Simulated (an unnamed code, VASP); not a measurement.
One calculation of Pd4Pt, two programs

```
Pd Pt
1.0
     4.90616    0.00000    0.00000
     0.00000    4.90616    0.00000
     0.00000    0.00000    5.11017
Pd Pt
4 1
Direct
  0.00000 0.50000 0.50000
  0.50000 0.00000 0.50000
  0.00000 0.00000 0.75398
  0.00000 0.00000 0.24602
  0.50000 0.50000 0.50000
```

Alike in both runs: functional PBE; k mesh 4 × 4 × 3; occupations gaussian, width 0.2 eV; no spin polarisation.

The unnamed code relaxed the structure, and its values are those at the end. VASP's run is a single point on that final structure, the one shown.

|  | VASP | unnamed code |
| --- | --- | --- |
| version | VASP 6.6.1 | unnamed code |
| potentials or method | VASP PAW PBE potentials, release 64 (Pd, Pt) | scalar-relativistic, plane waves, PAW |
| plane-wave cutoff (eV) | 520 | 420 |
| valence electrons in the cell | 50 | 90 |

```csv
,VASP,unnamed code,unnamed code less VASP
gap on the k mesh at the Fermi level (eV),none,none,-
pressure (GPa),-0.4,-0.1,+0.25
rms of the force components (eV/Å),0.004,0.000,-0.0037
```

A gap of «none» marks a metal or a gap that the smearing closes. With one functional, cell and mesh, what is left measures potentials, basis and numerics. VASP's potentials hold 50 valence electrons a cell and the unnamed code's 90, so a difference there can come from the potentials and not from the codes.

The k mesh is coarse, so the values compare programs but aren't converged. Neither program's run includes spin-orbit coupling.

Run times:

|  | unnamed code | VASP |
| --- | --- | --- |
| wall time | 38 s | not given |
| run on | 1 thread | 1 core |
| processor | Intel Xeon Platinum 8488C (Sapphire Rapids) | Intel Xeon 8259CL |
| launch command | `dft run input.yaml --threads 1 --pin off --max-ram 2560MiB --backend cpu --events-out ev --progress --plain --runs-dir out` | `mpirun -np 1 vasp_std > vasp.out` |

Each run was timed once on a host shared with other jobs, which can slow it. The unnamed code's time covers its whole relaxation, of 13 steps. The unnamed code was a development build.
